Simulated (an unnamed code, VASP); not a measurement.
**AlAs in VASP and in the unnamed code**

The input POSCAR:

```
AlAs
1.0
    0.0000000000      2.8304000000      2.8304000000
    2.8304000000      0.0000000000      2.8304000000
    2.8304000000      2.8304000000      0.0000000000
As Al
1 1
Direct
    0.7500000000      0.7500000000      0.7500000000
    0.0000000000      0.0000000000      0.0000000000
```

Contents of INCAR.step1:

```
SYSTEM = AlAs
ALGO = Normal
EDIFF = 1E-5
ENCUT = 560
GGA = PE
GGA_COMPAT = .False.
ISMEAR = 0
ISPIN = 2
LASPH = .True.
LCHARG = .False.
LREAL = .False.
LWAVE = .True.
MAGMOM = 0.5 0
NBANDS = 20
NELM = 200
PREC = Accurate
SIGMA = 0.1
```

INCAR.step2

```
SYSTEM = AlAs
ALGO = Normal
EDIFF = 1E-6
ENCUT = 560
GGA_COMPAT = .False.
ISIF = 2
ISMEAR = 0
ISPIN = 2
ISTART = 1
LASPH = .True.
LCHARG = .True.
LELF = .True.
LMIXTAU = .True.
LORBIT = 11
LREAL = .False.
LVHAR = .True.
LWAVE = .False.
MAGMOM = 0.5 0
METAGGA = R2SCAN
NBANDS = 20
NELM = 200
PREC = Accurate
SIGMA = 0.1
```

KPOINTS

```
k-points
0
Gamma
  8 8 8
  0 0 0
```

Contents of input.yaml:

```yaml
crystal:
  lattice:
    - [0.0, 2.8304, 2.8304]
    - [2.8304, 0.0, 2.8304]
    - [2.8304, 2.8304, 0.0]
  atoms:
    - { symbol: As, position: [0.75, 0.75, 0.75], spin: 0.5 }
    - { symbol: Al, position: [0.0, 0.0, 0.0] }
hamiltonian:
  xc: r2scan
  pseudopotentials: { kind: nc, accuracy: standard, xc_functional: lda }
magnetization:
  spin_polarized: true
kpoints:
  mp_grid: { grid: [8, 8, 8] }
scf:
  occupations: { method: gaussian, width: 0.1 }
output:
  forces: true
  stress: true
  eigenvalues: true
  write_density: true
  write_potential: true
  elf: true
  volumetric_format: npy
```

Alike in both runs: functional r2SCAN; k mesh 8 × 8 × 8; occupations gaussian, width 0.1 eV; collinear spin.

|  | VASP | unnamed code |
| --- | --- | --- |
| version | VASP 6.6.1 | unnamed code |
| potentials or method | VASP PAW PBE potentials, release 64 (As_d, Al) | PseudoDojo standard (LDA files) |
| plane-wave cutoff (eV) | 560 | 1088 |
| valence electrons in the cell | 18 | 18 |
| task | single point | electron localisation function |

|  | VASP | unnamed code | unnamed code less VASP |
| --- | --- | --- | --- |
| gap on the k mesh at the Fermi level (eV) | 1.80 | 1.78 | -0.013 |
| least direct gap on the mesh (eV) | 2.69 | 2.29 | -0.401 |
| pressure (GPa) | 0.6 | -0.3 | -0.82 |
| net moment per atom (μB) | 0.00 | 0.00 | 0.000 |

VASP's potentials were made for PBE, not for r2SCAN. One of these differences is far larger than is usual between the two programs; its cause wasn't traced. With one functional, cell and mesh, what is left measures potentials, basis and numerics.

Noted on the unnamed code's run: the meta-GGA runs on potentials made for a GGA.

Run times:

- unnamed code: 36 s of wall time on 2 threads of an Arm Neoverse V1, started by `dft run input.yaml --threads 2 --pin off --max-ram 5120MiB --backend cpu --events-out ev --progress --plain --runs-dir out`.

Each run was timed once on a host shared with other jobs, which can slow it. A time includes anything else that the run computed. The unnamed code was a development build.
